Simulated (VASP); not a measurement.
# NiGe2 (Pn-3m) in VASP: single point with PBE

Aim: the single point of NiGe2 with PBE.

All numbers are computed with VASP 6.6.1; they aren't measurements. Logs are shortened: lines on timing, memory, paths and dates and some standing lists are left out, and cuts for length are marked.

**1. The cell of the first run**

It takes space group Pn-3m (No. 224, cubic). Conventional cell: a = 4.721 Å, b = 4.721 Å, c = 4.721 Å, α = 90.00°, β = 90.00°, γ = 90.00°. Ni (site symmetry -43m) has 4 Ge at 2.04 Å within 2.7 Å. Within 2.7 Å of Ge (site symmetry -3m) lie 2 Ni at 2.04 Å.

The cell was built from a structure type or drawn by symmetry, and may not be a known phase.

**2. Single point, PBE, collinear spin, ferromagnetic start**

File INCAR:

```
SYSTEM = NiGe2
PREC = Accurate ; ENCUT = 520
EDIFF = 1E-6 ; ISMEAR = 0
SIGMA = 0.1 ; LREAL = .False.
LASPH = .True. ; NELM = 150
ALGO = Normal ; ISIF = 2
LWAVE = .False. ; LCHARG = .True.
ISPIN = 2 ; MAGMOM = 2 2 0 0 0 0
LORBIT = 11 ; LMAXMIX = 4
GGA = PE ; LELF = .True.
LVHAR = .True. ; NBANDS = 51
```

File KPOINTS:

```
Automatic mesh
0
Gamma
  4 4 4
  0 0 0
```

File POSCAR:

```
NiGe2
1.0
    4.7205961500      0.0000000000      0.0000000000
    0.0000000000      4.7205961500      0.0000000000
    0.0000000000      0.0000000000      4.7205961500
Ni Ge
2 4
Direct
    0.0000000000      0.0000000000      0.0000000000
    0.5000000000      0.5000000000      0.5000000000
    0.2500000000      0.2500000000      0.2500000000
    0.7500000000      0.7500000000      0.2500000000
    0.7500000000      0.2500000000      0.7500000000
    0.2500000000      0.7500000000      0.7500000000
```

Potentials or basis: VASP PAW PBE potentials, release 64 (Ni, Ge_d).

On the command line:

```bash
$ cat potpaw_PBE.64/Ni/POTCAR potpaw_PBE.64/Ge_d/POTCAR > POTCAR
$ mpirun -np 1 vasp_std > vasp.out
```

OUTCAR:

```text
SYSTEM = NiGe2
   PREC = Accurate
   ENCUT = 520
   EDIFF = 1E-6
   ISMEAR = 0
   LREAL = .False.
   LASPH = .True.
   NELM = 150
   ISIF = 2
   ISPIN = 2
   LORBIT = 11
   GGA = PE

 ion  position               nearest neighbor table
   1  0.000  0.000  0.000-   3 2.04   4 2.04   5 2.04   6 2.04
   2  0.500  0.500  0.500-   3 2.04   4 2.04   5 2.04   6 2.04
   3  0.250  0.250  0.250-   1 2.04   2 2.04
   4  0.750  0.750  0.250-   1 2.04   2 2.04
   5  0.750  0.250  0.750-   1 2.04   2 2.04
   6  0.250  0.750  0.750-   1 2.04   2 2.04

  LATTYP: Found a simple cubic cell.
 ALAT       =     4.7205961500

  Lattice vectors:

 A1 = (   4.7205961500,   0.0000000000,   0.0000000000)
 A2 = (   0.0000000000,   4.7205961500,   0.0000000000)
 A3 = (   0.0000000000,   0.0000000000,   4.7205961500)

Analysis of symmetry for initial positions (statically):
=====================================================================
 Subroutine PRICEL returns:
 Original cell was already a primitive cell.

 Routine SETGRP: Setting up the symmetry group for a
 simple cubic supercell.

 Subroutine GETGRP returns: Found 48 space group operations
 (whereof 24 operations were pure point group operations)
 out of a pool of 48 trial point group operations.

The static configuration has the point symmetry T_d .
 The point group associated with its full space group is O_h .

Analysis of symmetry for dynamics (positions and initial velocities):
=====================================================================
 Subroutine PRICEL returns:
 Original cell was already a primitive cell.

 Routine SETGRP: Setting up the symmetry group for a
 simple cubic supercell.

 Subroutine GETGRP returns: Found 48 space group operations
 (whereof 24 operations were pure point group operations)
 out of a pool of 48 trial point group operations.

The dynamic configuration has the point symmetry T_d .
 The point group associated with its full space group is O_h .

Analysis of structural, dynamic, and magnetic symmetry:
=====================================================================
 Subroutine PRICEL returns:
 Original cell was already a primitive cell.

 Routine SETGRP: Setting up the symmetry group for a
 simple cubic supercell.

 Subroutine GETGRP returns: Found 48 space group operations
[... 128 lines left out ...]
 spin polarized calculation
 Gauss-broadening in eV      SIGMA  =   0.10
  energy-cutoff  :      520.00
  volume of cell :      105.19
 maximum number of plane-waves:      2897
 NGX is ok and might be reduce to    36
   NGX = 17   NGY = 17   NGZ = 17

 number of electron      76.0000091 magnetization       0.0006941

 number of electron      76.0000091 magnetization      -0.0001144

 Free energy of the ion-electron system (eV)
  ---------------------------------------------------
  ext. energy  EPLUGINS =         0.00000000
  ---------------------------------------------------
  free energy    TOTEN  =       -24.89703979 eV

  energy without entropy =      -24.87970698  energy(sigma->0) =      -24.88837338

 E-fermi :   6.2668     XC(G=0): -11.0653

 val. band max:        6.2082062093   @ k =   0.2500   0.2500   0.2500
 cond. band min:       6.3067799470   @ k =   0.2500   0.2500   0.0000
 fundamental gap:      0.0985737377
 Fermi energy:         6.2667643347

 spin component 1

 k-point     1 :       0.0000    0.0000    0.0000
  band No.  band energies     occupation
      1     -18.4283      1.00000
      2     -18.4283      1.00000
      3     -18.4175      1.00000
      4     -18.4175      1.00000
      5     -18.4175      1.00000
      6     -18.4032      1.00000
[... 519 lines left out ...]
     49      15.3167      0.00000
     50      15.7029      0.00000
 Fermi energy:         6.2667643347

 spin component 2

 k-point     1 :       0.0000    0.0000    0.0000
  band No.  band energies     occupation
      1     -18.4283      1.00000
      2     -18.4283      1.00000
      3     -18.4175      1.00000
      4     -18.4175      1.00000
      5     -18.4175      1.00000
      6     -18.4032      1.00000
[... 519 lines left out ...]
     49      15.3167      0.00000
     50      15.7029      0.00000
 [bands above 50 left out]

------------------------ aborting loop because EDIFF is reached ----------------------------------------

  FORCE on cell =-STRESS in cart. coord.  units (eV):
  Direction    XX          YY          ZZ          XY          YZ          ZX
  --------------------------------------------------------------------------------------
  -------------------------------------------------------------------------------------
  Total       16.8411010     16.8411010     16.8411010      0.0000000      0.0000000     -0.0000000
  in kB      256.5018609    256.5018609    256.5018609      0.0000000      0.0000000     -0.0000000
  external PRESSURE =     256.5018609 kB  Pullay stress =       0.0000000 kB

 VOLUME and BASIS-vectors are now :
 -----------------------------------------------------------------------------
  energy-cutoff  :      520.00
  volume of cell :      105.19
      direct lattice vectors                 reciprocal lattice vectors
     4.720596150  0.000000000  0.000000000     0.211837651  0.000000000  0.000000000
     0.000000000  4.720596150  0.000000000     0.000000000  0.211837651  0.000000000
     0.000000000  0.000000000  4.720596150     0.000000000  0.000000000  0.211837651

 POSITION                                       TOTAL-FORCE (eV/Angst)
 -----------------------------------------------------------------------------------
      0.00000      0.00000      0.00000         0.000000      0.000000      0.000000
      2.36030      2.36030      2.36030         0.000000     -0.000000     -0.000000
      1.18015      1.18015      1.18015         0.000000      0.000000      0.000000
      3.54045      3.54045      1.18015        -0.000000     -0.000000     -0.000000
      3.54045      1.18015      3.54045         0.000000      0.000000     -0.000000
      1.18015      3.54045      3.54045        -0.000000     -0.000000      0.000000
 -----------------------------------------------------------------------------------
    total drift:                                0.000000      0.000000      0.000000

  FREE ENERGIE OF THE ION-ELECTRON SYSTEM (eV)
  ---------------------------------------------------
  free  energy   TOTEN  =       -24.8970397875 eV

  energy  without entropy=      -24.8797069761  energy(sigma->0) =      -24.88837338

 total charge

# of ion       s       p       d       tot
------------------------------------------
    1        0.668   0.839   8.578  10.085
    2        0.668   0.839   8.578  10.085
    3        1.254   1.105  10.078  12.437
    4        1.254   1.105  10.078  12.437
    5        1.254   1.105  10.078  12.437
    6        1.254   1.105  10.078  12.437
--------------------------------------------------
tot          6.354   6.097  57.468  69.919

 magnetization (x)

# of ion       s       p       d       tot
------------------------------------------
    1        0.000  -0.000  -0.000  -0.000
    2        0.000  -0.000  -0.000  -0.000
    3       -0.000  -0.000  -0.000  -0.000
    4       -0.000  -0.000  -0.000  -0.000
    5       -0.000  -0.000  -0.000  -0.000
    6       -0.000  -0.000  -0.000  -0.000
--------------------------------------------------
tot         -0.000  -0.000  -0.000  -0.000
```

OSZICAR:

```text
N       E                     dE             d eps       ncg     rms          rms(c)
DAV:   1     0.780246426040E+03    0.78025E+03   -0.33447E+04  2471   0.401E+03
DAV:   2     0.129189830912E+03   -0.65106E+03   -0.62011E+03  2040   0.911E+02
DAV:   3    -0.156350561877E+02   -0.14482E+03   -0.14048E+03  2135   0.234E+02
DAV:   4    -0.258992617740E+02   -0.10264E+02   -0.10183E+02  2293   0.719E+01
DAV:   5    -0.261690312642E+02   -0.26977E+00   -0.26963E+00  2406   0.127E+01    0.215E+01
DAV:   6    -0.298475825388E+02   -0.36786E+01   -0.32338E+01  2651   0.601E+01    0.183E+01
DAV:   7    -0.250637775115E+02    0.47838E+01   -0.12753E+01  2341   0.463E+01    0.441E+00
DAV:   8    -0.249525193609E+02    0.11126E+00   -0.11376E+00  2392   0.524E+00    0.283E+00
DAV:   9    -0.248981399677E+02    0.54379E-01   -0.30407E-01  2593   0.623E+00    0.835E-01
DAV:  10    -0.248969701085E+02    0.11699E-02   -0.35725E-02  2434   0.171E+00    0.242E-01
DAV:  11    -0.248970042081E+02   -0.34100E-04   -0.30726E-03  3020   0.397E-01    0.174E-01
DAV:  12    -0.248970328656E+02   -0.28658E-04   -0.35249E-04  2702   0.206E-01    0.401E-02
DAV:  13    -0.248970440514E+02   -0.11186E-04   -0.48902E-05  2397   0.495E-02    0.169E-02
DAV:  14    -0.248970423317E+02    0.17197E-05   -0.49916E-06  2028   0.193E-02    0.131E-02
DAV:  15    -0.248970403312E+02    0.20006E-05   -0.14021E-06  1464   0.144E-02    0.490E-03
DAV:  16    -0.248970397875E+02    0.54368E-06   -0.76187E-07  1254   0.802E-03
   1 F= -.24897040E+02 E0= -.24888373E+02  d E =-.173328E-01  mag=    -0.0000
```

Run time: 3.4 min. Hardware: 1 thread of Intel Xeon 8259CL, shared host; peak memory 0.28 GiB.

Results:

```
Free energy                                           : -24.8970 eV
Pressure                                              : 25.7 GPa
Band gap on the k mesh                                : zero (filled and empty bands overlap)
Net moment                                            : 0.00 μB per cell
Valence electrons inside the program's atomic spheres : Ni 10.09; Ge 12.44
```

Levels at points of the mesh, in eV from the Fermi level:
Spin up:
```tsv
k point	band 36	band 37	band 38	band 39	band 40	band 41
(0.00, 0.00, 0.00)	-0.56	-0.56	0.53	0.53	0.53	1.71
(0.50, 0.00, 0.00)	-1.92	-1.03	-1.03	-0.09	-0.09	2.92
(0.50, 0.50, 0.00)	-1.49	-0.51	-0.51	0.70	0.70	1.04
(0.50, 0.50, 0.50)	-2.21	-2.21	-2.21	4.48	4.48	4.48
```
Spin down:
| k point | band 36 | band 37 | band 38 | band 39 | band 40 | band 41 |
| --- | --- | --- | --- | --- | --- | --- |
| (0.00, 0.00, 0.00) | -0.56 | -0.56 | 0.53 | 0.53 | 0.53 | 1.71 |
| (0.50, 0.00, 0.00) | -1.92 | -1.03 | -1.03 | -0.09 | -0.09 | 2.92 |
| (0.50, 0.50, 0.00) | -1.49 | -0.51 | -0.51 | 0.70 | 0.70 | 1.04 |
| (0.50, 0.50, 0.50) | -2.21 | -2.21 | -2.21 | 4.48 | 4.48 | 4.48 |

Caveat: the cell stands under pressure.
